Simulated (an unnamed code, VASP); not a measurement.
## MgZr2O3: VASP beside the unnamed code

```
Mg Zr O
1.0
     2.56380    1.48021    3.65489
    -2.56380    1.48021    3.65489
     0.00000   -2.96042    3.65489
Mg Zr O
1 2 3
Direct
  0.00000 0.00000 0.00000
  0.66707 0.66707 0.66707
  0.33293 0.33293 0.33293
  0.50000 0.50000 0.50000
  0.13691 0.13691 0.13691
  0.86309 0.86309 0.86309
```

Alike in both runs: task relaxation of cell and atoms; functional PBE; k mesh 3 × 3 × 3; occupations gaussian, width 0.15 eV; no spin polarisation.

|  | VASP | unnamed code |
| --- | --- | --- |
| version | VASP 6.6.1 | unnamed code |
| potentials or method | VASP PAW PBE potentials, release 64 (Mg, Zr_sv, O) | scalar-relativistic, plane waves, PAW |
| plane-wave cutoff (eV) | 600 | 420 |
| valence electrons in the cell | 44 | 52 |

|  | VASP | unnamed code | unnamed code less VASP |
| --- | --- | --- | --- |
| gap on the k mesh at the Fermi level, each at its own relaxed structure (eV) | none | none | - |
| relaxed volume (Å³/atom) | 20.40 | 20.53 | +0.130 |
| relaxed length of the cell vector where the two differ most in proportion (Å) | 5.207 | 5.213 | +0.0062 |

A gap of «none» marks a metal or a gap that the smearing closes. VASP's potentials hold 44 valence electrons a cell and the unnamed code's 52, so a difference there can come from the potentials and not from the codes.

The k mesh is coarse, so the values compare programs but aren't converged. Noted on VASP's run: the volume moved by over 15 %.

Time and hardware:

- unnamed code: 18 s of wall time on 1 thread of an Intel Xeon at 2.7 GHz, started by `dft run input.yaml --threads 1 --pin off --max-ram 2560MiB --backend cpu --events-out ev --progress --plain --runs-dir out`.

Each run was timed once on a host shared with other jobs, which can slow it. The unnamed code's time covers its whole relaxation, of 11 steps. The unnamed code was a development build. These times show the scale of the cost.
